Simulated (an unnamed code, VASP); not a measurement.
**Zr3SiO8: VASP beside the unnamed code**

```
Zr Si O
1.0
     6.07994   -0.00163    0.00875
    -0.00174    6.06229   -0.00871
     0.01264   -0.01266    8.66927
Zr Si O
3 1 8
Cartesian
  3.1297 -0.0843 2.3876
  6.0182 3.1184 6.2941
  2.9698 2.9246 8.6718
  0.0880 0.0868 4.3301
  0.0829 4.8001 5.2577
  3.1047 1.2235 0.9387
  0.0801 1.4538 5.2386
  3.1213 4.2811 1.4236
  1.4546 0.0788 3.4201
  4.3381 3.1117 7.2790
  4.8140 0.0759 3.4091
  1.2734 3.0883 7.7087
```

Change from the starting cell: cell x1, atoms moved at random (sigma 0.1 Å) and cell strained at random (1.5 %), then relaxed without symmetry.

Alike in both runs: functional PBE; k mesh 2 × 2 × 2; occupations gaussian, width 0.1 eV; no spin polarisation.

The unnamed code relaxed the structure, and its values are those at the end. VASP's run is a single point on that final structure, the one shown.

|  | VASP | unnamed code |
| --- | --- | --- |
| version | VASP 6.6.1 | unnamed code |
| potentials or method | VASP PAW PBE potentials, release 64 (Zr_sv, Si, O) | scalar-relativistic, plane waves, PAW |
| plane-wave cutoff (eV) | 520 | 420 |
| valence electrons in the cell | 88 | 88 |

The unnamed code gave:

| Quantity | Value |
| --- | --- |
| gap on the k mesh at the Fermi level (eV) | 4.59 |
| least direct gap on the mesh (eV) | 4.59 |
| pressure (GPa) | 0.0 |
| rms of the force components (eV/Å) | 0.004 |

Task: What did VASP give for the same quantities?

Result: gap on the k mesh at the Fermi level (eV): 4.59; least direct gap on the mesh (eV): 4.59; pressure (GPa): 0.1; rms of the force components (eV/Å): 0.010.

The functional is the same, so the differences come from potentials, cutoffs and numerics.

The k mesh is coarse, so the values compare programs but aren't converged.

How long it took:

|  | VASP | unnamed code |
| --- | --- | --- |
| wall time | not given | 56 s |
| run on | 1 core | 1 thread |
| processor | Intel Xeon Platinum 8488C (Sapphire Rapids) | AMD EPYC 9R45 (Zen 5) |
| launch command | `mpirun -np 1 vasp_std > vasp.out` | `dft run input.yaml --threads 1 --pin off --max-ram 2560MiB --backend cpu --events-out ev --progress --plain --runs-dir out` |

Each run was timed once on a host shared with other jobs, which can slow it. The unnamed code's time covers its whole relaxation, of 12 steps. The unnamed code was a development build.
